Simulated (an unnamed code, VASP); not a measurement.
# LaHfSb3: VASP beside the unnamed code

```xyz
5
Lattice="5.8348 0.0000 0.0000 0.0000 5.8348 0.0000 0.0000 0.0000 5.8348" Properties=species:S:1:pos:R:3 pbc="T T T"
La    2.9174    2.9174    2.9174
Hf    0.0000    0.0000    0.0000
Sb    0.0000    2.9174    2.9174
Sb    2.9174    0.0000    2.9174
Sb    2.9174    2.9174    0.0000
```

Change from the starting cell: species swapped into the CeBPd3 type (Pm-3m, No. 221).

Alike in both runs: functional PBE; k mesh 4 × 4 × 4; occupations gaussian, width 0.1 eV; no spin polarisation.

The unnamed code relaxed the structure, and its values are those at the end. VASP's run is a single point on that final structure, the one shown.

|  | VASP | unnamed code |
| --- | --- | --- |
| version | VASP 6.6.1 | unnamed code |
| potentials or method | VASP PAW PBE potentials, release 64 (La, Hf_pv, Sb) | scalar-relativistic, plane waves, PAW |
| plane-wave cutoff (eV) | 520 | 420 |
| valence electrons in the cell | 36 | 82 |

|  | VASP | unnamed code | unnamed code less VASP |
| --- | --- | --- | --- |
| gap on the k mesh at the Fermi level (eV) | none | none | - |
| pressure (GPa) | -0.1 | 0.0 | +0.08 |

A gap of «none» marks a metal or a gap that the smearing closes. With one functional, cell and mesh, what is left measures potentials, basis and numerics. VASP's potentials hold 36 valence electrons a cell and the unnamed code's 82, so a difference there can come from the potentials and not from the codes.

Spin-orbit coupling is off throughout.

Cost of the runs:

|  | VASP | unnamed code |
| --- | --- | --- |
| wall time | not given | 59 s |
| run on | 1 core | 1 thread |
| processor | Intel Xeon Platinum 8259CL (Skylake/Cascade Lake) | Arm Neoverse V1 |
| launch command | `mpirun -np 1 vasp_std > vasp.out` | `dft run input.yaml --threads 1 --pin off --max-ram 2048MiB --backend cpu --events-out ev --progress --plain --runs-dir out` |

Each run was timed once on a host shared with other jobs, which can slow it. The unnamed code's time covers its whole relaxation, of 9 steps. The unnamed code was a development build.
